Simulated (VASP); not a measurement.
## LiSi16 (a cell with a defect): single point with PBEsol

LiSi16 (a cell with a defect):

```
CELL_PARAMETERS angstrom
0.00000 5.43000 5.43000
5.43000 0.00000 5.43000
5.43000 5.43000 0.00000
ATOMIC_POSITIONS crystal
Si 0.05179 0.95768 0.98996
Si 0.16665 0.11843 0.07234
Si 0.98341 0.97551 0.45169
Si 0.09619 0.13845 0.58753
Si 0.97365 0.49114 0.98573
Si 0.10827 0.58354 0.15558
Si 0.91958 0.49201 0.52959
Si 0.09379 0.59750 0.60753
Si 0.54521 0.94411 0.97965
Si 0.65736 0.10218 0.11110
Si 0.48233 0.01343 0.46789
Si 0.63437 0.13353 0.57250
Si 0.46436 0.46298 0.00801
Si 0.60632 0.59122 0.08956
Si 0.48226 0.49975 0.46191
Si 0.55469 0.64555 0.63288
Li 0.15959 0.75819 0.74294
```

```json
{
 "Program": "VASP 6.6.1",
 "Task": "single point",
 "Functional": "PBEsol",
 "Potentials or basis": "VASP PAW PBE potentials, release 64 (Si, Li_sv)",
 "Cutoff": "520 eV",
 "k mesh": "2 × 2 × 2",
 "Occupations": "fermi-dirac, width 0.05 eV",
 "Spin": "collinear spin",
 "Starting moments": "[0.0, 0.0, 0.0, 0.0, 0.0, 0.0, 0.0, 0.0, 0.0, 0.0, 0.0, 0.0, 0.0, 0.0, 0.0, 0.0, 1.0] μB",
 "Dipole correction": "no",
 "Further INCAR settings": "LREAL = Auto; ALGO = Normal; EDIFF = 1e-06; NBANDS = 52"
}
```

```json
{"Largest force": "2.496 eV/Å", "Net moment": "0.00 μB per cell", "Valence electrons inside the program's atomic spheres": "Si 1.66, 1.68, 1.67, 1.65, 1.71, 1.70, 1.64, 1.69, 1.73, 1.74 (each value once); Li 2.14"}
```

Forces in eV/Å, atoms in the order of the input:
```
Si  -0.077 -1.842 -0.560
Si   0.533  0.870 -0.134
Si  -0.363  0.889  1.871
Si  -0.906  1.007 -0.936
Si  -0.305  0.935 -0.037
Si   0.646 -1.386 -0.857
Si  -0.536 -0.323  0.496
Si  -0.254  0.053  0.459
Si   0.925 -1.268  1.940
Si  -1.630 -0.249 -0.274
Si   1.051  0.068 -0.173
Si   1.026  0.152 -2.072
Si  -1.288 -0.071  0.038
Si   0.842  1.113  0.432
Si   0.672 -0.059 -0.226
Si  -0.726 -0.233 -0.286
Li   0.390  0.344  0.318
```

Levels at points of the mesh, in eV from the Fermi level:
Spin up:
```csv
k point,band 31,band 32,band 33,band 34,band 35,band 36
"(0.00, 0.00, 0.00)",-0.93,-0.72,-0.41,-0.26,-0.20,-0.07
"(0.50, 0.00, 0.00)",-1.38,-1.01,-0.87,-0.06,0.30,0.48
"(0.00, 0.50, 0.00)",-1.41,-1.11,-0.70,0.16,0.33,0.66
"(0.00, 0.00, 0.50)",-1.37,-1.21,-1.08,0.29,0.40,0.62
"(0.50, 0.50, 0.50)",-1.41,-1.37,-0.91,0.26,0.50,0.55
"(0.50, 0.50, 0.00)",-1.86,-1.49,-1.44,0.26,0.35,1.16
"(0.00, 0.50, 0.50)",-1.75,-1.59,-1.57,0.21,0.52,1.22
"(0.50, 0.00, 0.50)",-1.78,-1.62,-1.48,0.26,0.43,1.28
```
Spin down:
```
           k point  band 29  band 30  band 31  band 32  band 33  band 34  band 35  band 36  band 37  band 38
(0.00, 0.00, 0.00)    -1.53    -1.27    -0.93    -0.72    -0.41    -0.26    -0.20    -0.07     0.04     0.11
(0.50, 0.00, 0.00)    -2.47    -1.42    -1.38    -1.01    -0.87    -0.06     0.30     0.48     0.95     1.05
(0.00, 0.50, 0.00)    -2.16    -1.68    -1.41    -1.11    -0.70     0.16     0.33     0.66     0.86     0.93
(0.00, 0.00, 0.50)    -2.42    -1.58    -1.37    -1.21    -1.08     0.29     0.40     0.62     0.71     0.72
(0.50, 0.50, 0.50)    -2.54    -1.59    -1.41    -1.37    -0.91     0.26     0.50     0.55     0.60     0.81
(0.50, 0.50, 0.00)    -2.42    -2.00    -1.86    -1.49    -1.44     0.26     0.35     1.16     1.37     1.51
(0.00, 0.50, 0.50)    -2.24    -1.89    -1.75    -1.59    -1.57     0.21     0.52     1.22     1.35     1.53
(0.50, 0.00, 0.50)    -2.35    -2.03    -1.78    -1.62    -1.48     0.26     0.43     1.28     1.48     1.57
```

Run time: 14 min on 1 thread of Intel(R) Xeon(R) 6975P-C (Granite Rapids), on a shared host, peak memory 0.71 GiB.

Caveat: the k points lie up to 0.50 Å⁻¹ apart; the atoms stand as in a frame of molecular dynamics; the PAW data sets were made with another functional, which shifts forces and pressure a little.
